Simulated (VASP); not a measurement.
# GaN (Fm-3m) in VASP: notebook, part 2 of 2

VASP 6.6.1.

**3. G0W0 quasiparticle levels, PBE**

POSCAR reads:

```
GaN
1.0
    0.0000000000      2.1085153689      2.1085153689
    2.1085153689      0.0000000000      2.1085153689
    2.1085153689      2.1085153689      0.0000000000
Ga N
1 1
Direct
    0.5000000000      0.5000000000      0.5000000000
    0.0000000000      0.0000000000      0.0000000000
```

INCAR.step1 reads:

```
SYSTEM = GaN
ALGO = Normal
EDIFF = 1E-8
ENCUT = 500
GGA = PE
ISMEAR = 0
LASPH = .TRUE.
LCHARG = .FALSE.
LREAL = .FALSE.
LWAVE = .TRUE.
NELM = 60
PREC = Accurate
SIGMA = 0.01
```

INCAR.step2 reads:

```
SYSTEM = GaN
ALGO = Exact
EDIFF = 1E-8
ENCUT = 500
GGA = PE
ISMEAR = 0
ISTART = 1
LASPH = .TRUE.
LCHARG = .FALSE.
LOPTICS = .TRUE.
LREAL = .FALSE.
LWAVE = .TRUE.
NBANDS = 39
NELM = 1
PREC = Accurate
SIGMA = 0.01
```

INCAR.step3 reads:

```
SYSTEM = GaN
ALGO = EVGW0
EDIFF = 1E-8
ENCUT = 500
ENCUTGW = 150.0
GGA = PE
ISMEAR = 0
ISTART = 1
LASPH = .TRUE.
LCHARG = .FALSE.
LREAL = .FALSE.
LWAVE = .FALSE.
NBANDS = 39
NBANDSGW = 17
NELMGW = 1
NOMEGA = 96
OMEGAMAX = 20
PREC = Accurate
PRECFOCK = Fast
SIGMA = 0.01
```

KPOINTS reads:

```
k-points
0
G
  8 8 8
  0 0 0
```

Potentials or basis: VASP PAW PBE potentials, release 64 (Ga_d_GW, N_GW).

Started as:

```console
$ cat potpaw_PBE.64/Ga_d_GW/POTCAR potpaw_PBE.64/N_GW/POTCAR > POTCAR
$ cp INCAR.step1 INCAR
$ mpirun -np 1 vasp_std > vasp.out
$ cp INCAR.step2 INCAR
$ mpirun -np 1 vasp_std > vasp.out
$ cp INCAR.step3 INCAR
$ mpirun -np 1 vasp_std > vasp.out
```

OUTCAR:

```text
SYSTEM = GaN
   EDIFF = 1E-8
   ENCUT = 500
   ENCUTGW = 150.0
   GGA = PE
   ISMEAR = 0
   ISTART = 1
   LASPH = .TRUE.
   LREAL = .FALSE.
   NELMGW = 1
   PREC = Accurate
   PRECFOCK = Fast

 ion  position               nearest neighbor table
   1  0.500  0.500  0.500-   2 2.11   2 2.11   2 2.11   2 2.11   2 2.11   2 2.11
   2  0.000  0.000  0.000-   1 2.11   1 2.11   1 2.11   1 2.11   1 2.11   1 2.11

  LATTYP: Found a face centered cubic cell.
 ALAT       =     4.2170307378

  Lattice vectors:

 A1 = (   0.0000000000,   2.1085153689,   2.1085153689)
 A2 = (   2.1085153689,   0.0000000000,   2.1085153689)
 A3 = (   2.1085153689,   2.1085153689,   0.0000000000)

Analysis of symmetry for initial positions (statically):
=====================================================================
 Subroutine PRICEL returns:
 Original cell was already a primitive cell.

 Routine SETGRP: Setting up the symmetry group for a
 face centered cubic supercell.

 Subroutine GETGRP returns: Found 48 space group operations
 (whereof 48 operations were pure point group operations)
 out of a pool of 48 trial point group operations.

The static configuration has the point symmetry O_h .

Analysis of symmetry for dynamics (positions and initial velocities):
=====================================================================
 Subroutine PRICEL returns:
 Original cell was already a primitive cell.

 Routine SETGRP: Setting up the symmetry group for a
 face centered cubic supercell.

 Subroutine GETGRP returns: Found 48 space group operations
 (whereof 48 operations were pure point group operations)
 out of a pool of 48 trial point group operations.

The dynamic configuration has the point symmetry O_h .

 Subroutine INISYM returns: Found 48 space group operations
 (whereof 48 operations are pure point group operations),
 and found     1 'primitive' translations

----------------------------------------------------------------------------------------

                                     Primitive cell

  volume of cell :      18.7482

  direct lattice vectors                    reciprocal lattice vectors
     0.000000000  2.108515369  2.108515369    -0.237133676  0.237133676  0.237133676
     2.108515369  0.000000000  2.108515369     0.237133676 -0.237133676  0.237133676
     2.108515369  2.108515369  0.000000000     0.237133676  0.237133676 -0.237133676

  length of vectors
     2.981891031  2.981891031  2.981891031     0.410727575  0.410727575  0.410727575

  position of ions in fractional coordinates (direct lattice)
     0.500000000  0.500000000  0.500000000
     0.000000000  0.000000000  0.000000000

  ion indices of the primitive-cell ions
   primitive index   ion index
                 1           1
                 2           2

----------------------------------------------------------------------------------------

 KPOINTS: k-points

Automatic generation of k-mesh.
 Grid dimensions read from file:
 generate k-points for:    8    8    8

 Generating k-lattice:

  Cartesian coordinates                     Fractional coordinates (reciprocal lattice)
    -0.029641709  0.029641709  0.029641709     0.125000000  0.000000000  0.000000000
     0.029641709 -0.029641709  0.029641709     0.000000000  0.125000000  0.000000000
     0.029641709  0.029641709 -0.029641709     0.000000000  0.000000000  0.125000000

  Length of vectors
     0.051340947  0.051340947  0.051340947

  Shift w.r.t. Gamma in fractional coordinates (k-lattice)
     0.000000000  0.000000000  0.000000000

 Subroutine IBZKPT returns following result:
 ===========================================

 Found     29 irreducible k-points:

 Following reciprocal coordinates:
            Coordinates               Weight
  0.000000  0.000000  0.000000      1.000000
  0.125000  0.000000  0.000000      8.000000
  0.250000  0.000000  0.000000      8.000000
  0.375000  0.000000  0.000000      8.000000
  0.500000  0.000000  0.000000      4.000000
  0.125000  0.125000  0.000000      6.000000
[... 16 lines left out ...]
  0.500000  0.250000  0.125000     48.000000
 -0.375000  0.250000  0.125000     24.000000
 [... further k-points ...]
   k-points           NKPTS =     29   k-points in BZ     NKDIM =    512   number of bands    NBANDS=     39
   number of dos      NEDOS =    301   number of ions     NIONS =      2
   total plane-waves  NPLWV =  13824
   dimension x,y,z NGX =    24 NGY =   24 NGZ =   24
   dimension x,y,z NGXF=    48 NGYF=   48 NGZF=   48
   ions per type =               1   1
   NGX,Y,Z   is equivalent  to a cutoff of  13.38, 13.38, 13.38 a.u.
   NGXF,Y,Z  is equivalent  to a cutoff of  26.76, 26.76, 26.76 a.u.
 SYSTEM =  GaN
   PREC   = accura    normal or accurate (medium, high low for compatibility)
   ISTART =      1    job   : 0-new  1-cont  2-samecut
   ICHARG =      0    charge: 1-file 2-atom 10-const
   ISPIN  =      1    spin polarized calculation?
   LNONCOLLINEAR =      F non collinear calculations
   LSORBIT =      F    spin-orbit coupling
   LASPH  =      T    aspherical Exc in radial PAW
   ENCUT  =  500.0 eV  36.75 Ry    6.06 a.u.   5.44  5.44  5.44*2*pi/ulx,y,z
   NELM   =     60;   NELMIN=  2; NELMDL=  0     # of ELM steps
   EDIFF  = 0.1E-07   stopping-criterion for ELM
   LREAL  =      F    real-space projection
   EDIFFG = 0.1E-06   stopping-criterion for IOM
   NSW    =      0    number of steps for IOM
   IBRION =     -1    ionic relax: 0-MD 1-quasi-New 2-CG
   NFREE  =      0    steps in history (QN), initial steepest desc. (CG)
   ISIF   =      0    stress and relaxation
   ISYM   =      3    0-nonsym 1-usesym 2-fastsym
   POTIM  = 0.5000    time-step for ionic-motion
   TEBEG  =    0.0;   TEEND  =   0.0 temperature during run
   PSTRESS=    0.0 pullay stress
   NELECT =      18.0000    total number of electrons
   NUPDOWN=      -1.0000    fix difference up-down
   EMIN   =  10.00;   EMAX   =-10.00  energy-range for DOS
   EFERMI =   0.00;   METHOD = LEGACY
   ISMEAR =     0;   SIGMA  =   0.01  broadening in eV -4-tet -1-fermi 0-gaus
   EFERMI_NEDOS =   21; number of points for ismear=-14 and -15
   IALGO  =     38    algorithm
   IMIX   =      4    mixing-type and parameters
     AMIX     =   0.40;   BMIX     =  1.00
     AMIX_MAG =   1.60;   BMIX_MAG =  1.00
  volume/ion in A,a.u.               =       9.37        63.26
  Fermi-wavevector in a.u.,A,eV,Ry     =   1.615024  3.051952 35.488097  2.608302
  Thomas-Fermi vector in A             =   2.709838
   LORBIT       =      0    0 simple, 1 ext, 2 COOP (PROOUT), +10 PAW based schemes
   GGA     = PE    functional components
   LHFCALC =     T    Hartree Fock is set to
   PRECFOCK=fast      Normal, Fast or Accurate (Low or Medium for compatibility)
   ENCUT4O =  -1.0   cutoff for four orbital integrals eV
   NKREDX  =     1    reduce k-point grid by
   NKREDY  =     1    reduce k-point grid by
   NKREDZ  =     1    reduce k-point grid by
   AEXX    =    1.0000 exact exchange contribution
   HFSCREEN=    0.0000 screening length (either q_TF or 0.3 A-1)
   HFSCREENC=   0.0000 screening length for correlation (either q_TF or 0.3 A-1)
   ENCUTFOCK=  -1.0 apply spherical cutoff to Coloumb kernel
   IVDW    =     0    specifies the selected vdW correction
   LEPSILON=     F    determine dielectric tensor
   LRPA    =     F    only Hartree local field effects (RPA)
   LRPAFORCE           =     F    calculate RPA forces
   ENCUTGW             = 150.0    cutoff for response function in eV
   ENCUTGWSOFT         = 120.0    soft cutoff for Coulomb kernel in GW response function in eV
   ENCUTLF             =  -1.0    cutoff for local field effects
   NELMGW              =     1    number of iterations in solving QP/BSE equation
   NELMHF              =     1    number of iterations in the inner HF iteration
   NKREDLFX            =     1    NKREDLFY  =   1   NKREDLFZ  =   1
 non-spin polarized calculation
 Gauss-broadening in eV      SIGMA  =   0.01
  energy-cutoff  :      500.00
  volume of cell :       18.75
 maximum number of plane-waves:       531
 NGX is ok and might be reduce to    24
  NGX = 14; NGY = 14; NGZ = 14
   NGX = 11   NGY = 11   NGZ = 11
 maximum number of plane-waves:        84
 NGX is ok and might be reduce to    14

 QP shifts <psi_nk| G(iteration)W_0 |psi_nk>: iteration 1
 for sc-GW calculations column KS-energies equals QP-energies in previous step
 and V_xc(KS)=  KS-energies - (<T + V_ion + V_H > + <T+V_H+V_ion>^1  + <V_x>^1)

 k-point   1 :       0.0000    0.0000    0.0000
  band No.  KS-energies  QP-energies   sigma(KS)   V_xc(KS)     V^pw_x(r,r')   Z            occupation Imag(sigma)

      1      -9.6052     -10.2243     -15.4662     -14.5467     -24.4216       0.6732       2.0000       1.3268
      2      -6.2956      -9.1085     -25.4997     -21.6472     -34.9877       0.7302       2.0000       0.1221
      3      -6.2956      -9.1085     -25.4997     -21.6472     -34.9877       0.7302       2.0000       0.1221
      4      -6.2956      -9.1085     -25.4997     -21.6472     -34.9877       0.7302       2.0000       0.1221
      5      -6.1992      -9.0475     -25.7564     -21.8489     -35.4608       0.7289       2.0000       0.1545
      6      -6.1992      -9.0475     -25.7564     -21.8489     -35.4608       0.7289       2.0000       0.1545
[... 9 lines left out ...]
     16      23.6776      24.6782     -11.4365     -12.7489      -4.5219       0.7624       0.0000      -0.5071
     17      23.8714      24.2735      -8.7725      -9.2849      -2.5806       0.7848       0.0000      -0.2635
[... 466 lines left out ...]
      1      -7.3956      -9.1676     -21.5873     -19.0559     -30.9804       0.7000       2.0000       0.5664
      2      -6.4099      -9.1466     -25.0963     -21.3344     -34.5907       0.7275       2.0000       0.1656
      3      -6.3248      -9.0983     -25.3763     -21.5647     -34.9837       0.7276       2.0000       0.1670
      4      -6.2439      -9.0201     -25.3559     -21.5550     -34.8173       0.7304       2.0000       0.1408
      5      -6.0605      -8.9132     -25.8242     -21.9303     -35.3734       0.7326       2.0000       0.1253
      6      -4.7337      -6.3200     -21.4104     -19.2506     -30.1481       0.7345       2.0000       0.5770
[... 9 lines left out ...]
     16      31.2698      32.1455     -10.9514     -12.0519      -4.1528       0.7957       0.0000      -0.9196
     17      34.4551      35.6868     -10.6610     -12.1580      -4.1061       0.8228       0.0000      -1.0300

 [... further k-points ...]
```

It took 12 min on 1 thread of AMD EPYC 9R45 (Zen 5), shared host; peak memory 0.52 GiB.

Results:

| Property | Result |
| --- | --- |
| Quasiparticle gap | 1.61 eV |
| Least direct quasiparticle gap | 3.87 eV |
| Band gap of the starting levels on the mesh | 0.65 eV |
| Least direct gap of the starting levels on the mesh | 2.84 eV |

Caveat: bands, screening cutoff and mesh are small and nothing is extrapolated, so the quasiparticle values aren't converged.
